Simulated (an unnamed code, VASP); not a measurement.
**Two plane-wave programs on SiO2**

```xyz
12
Lattice="6.0938 0.0000 0.0000 0.0000 6.0938 0.0000 0.0000 0.0000 4.7689" Properties=species:S:1:pos:R:3 pbc="T T T"
Si    2.1124    0.0000    3.5767
Si    3.9815    0.0000    1.1922
Si    0.0000    2.1124    0.0000
Si    0.0000    3.9815    2.3845
O     3.0469    0.6034    2.3845
O     3.0469    5.4904    0.0000
O     1.1959    1.1959    4.1728
O     1.1959    4.8979    2.9806
O     4.8979    1.1959    0.5961
O     4.8979    4.8979    1.7884
O     5.4904    3.0469    3.5767
O     0.6034    3.0469    1.1922
```

Alike in both runs: task single point; functional r2SCAN; k mesh 4 × 4 × 6; occupations gaussian, width 0.02 eV; no spin polarisation.

```csv
,VASP,unnamed code
version,VASP 6.6.1,unnamed code
potentials or method,"VASP PAW PBE potentials, release 64 (Si, O)","scalar-relativistic, plane waves, PAW"
plane-wave cutoff (eV),520,500
valence electrons in the cell,64,64
```

|  | VASP | unnamed code | unnamed code less VASP |
| --- | --- | --- | --- |
| gap on the k mesh at the Fermi level (eV) | 6.16 | 6.16 | +0.002 |
| least direct gap on the mesh (eV) | 6.16 | 6.16 | +0.002 |
| pressure (GPa) | -4.4 | -4.6 | -0.16 |
| traceless stress, the component that is largest in VASP (GPa) | -0.06 | -0.16 | -0.103 |
| rms of the force components (eV/Å) | 0.127 | 0.127 | -0.0004 |

VASP's potentials were made for PBE, not for r2SCAN. Atom by atom the forces differ by 0.006 eV/Å (rms over components). The functional is the same, so the differences come from potentials, cutoffs and numerics.

Cost of the runs:

- unnamed code: 273 s of wall time on 1 thread of an Arm Neoverse V1, started by `dft run input.yaml --threads 1 --pin off --max-ram 2560MiB --backend cpu --events-out ev --progress --plain --runs-dir out`.

Each run was timed once on a host shared with other jobs, which can slow it. A time includes anything else that the run computed. The unnamed code was a development build.
